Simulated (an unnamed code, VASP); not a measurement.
**Two plane-wave programs on LuBi**

The input INCAR:

```
SYSTEM = LuBi
  PREC = Accurate
  ENCUT = 600
  EDIFF = 1E-7
  ISMEAR = -1
  SIGMA = 0.08
  LREAL = .False.
  LASPH = .True.
  NELM = 100
  ALGO = Normal
  ISIF = 3
  LWAVE = .False.
  LCHARG = .False.
  GGA = PS
  IBRION = 2
  NSW = 100
  EDIFFG = -0.002
```

Contents of KPOINTS:

```
Automatic mesh
0
Gamma
  14 14 14
  0 0 0
```

POSCAR

```
LuBi
1.0
    0.0000000000      3.1019669897      3.1019669897
    3.1019669897      0.0000000000      3.1019669897
    3.1019669897      3.1019669897      0.0000000000
Lu Bi
1 1
Direct
    0.5000000000      0.5000000000      0.5000000000
    0.0000000000      0.0000000000      0.0000000000
```

Input for the unnamed code:

```yaml
crystal:
  lattice:
    - [0.0, 3.1019669897, 3.1019669897]
    - [3.1019669897, 0.0, 3.1019669897]
    - [3.1019669897, 3.1019669897, 0.0]
  atoms:
    - { symbol: Lu, position: [0.5, 0.5, 0.5] }
    - { symbol: Bi, position: [0.0, 0.0, 0.0] }
kpoints:
  mp_grid: { grid: [14, 14, 14] }
scf:
  occupations: { method: fermi_dirac, width: 0.08 }
hamiltonian:
  xc: pbesol
  pseudopotentials: { kind: paw }
relax:
  f_tol: 0.002
  max_steps: 80
  cell: {}
output:
  forces: true
  stress: true
  write_density: true
  write_potential: true
  elf: true
  volumetric_format: npy
```

Alike in both runs: task relaxation of cell and atoms; functional PBEsol; k mesh 14 × 14 × 14; occupations fermi-dirac, width 0.08 eV; no spin polarisation.

```csv
,VASP,unnamed code
version,VASP 6.6.1,unnamed code
potentials or method,"VASP PAW PBE potentials, release 64 (Lu, Bi_d)","PAW with the unnamed code's default frozen-core files, scalar-relativistic"
plane-wave cutoff (eV),600,420
valence electrons in the cell,40,40
```

|  | VASP | unnamed code | unnamed code less VASP |
| --- | --- | --- | --- |
| relaxed volume (Å³/atom) | 28.89 | 28.83 | -0.063 |
| relaxed length of the cell vector where the two differ most in proportion (Å) | 4.340 | 4.336 | -0.0031 |

VASP's potentials were made for PBE, not for PBEsol.

Spin-orbit coupling is off throughout.

How long it took:

- unnamed code: 43 s of wall time on 1 thread of an Arm Neoverse V2, started by `dft run input.yaml --threads 1 --pin off --max-ram 3072MiB --backend cpu --events-out ev --progress --plain --runs-dir out`.

Each time is that of a single run on a host shared with other jobs, which can slow it. The unnamed code's time covers its whole relaxation, of 5 steps. The unnamed code was a development build. These times show the scale of the cost.
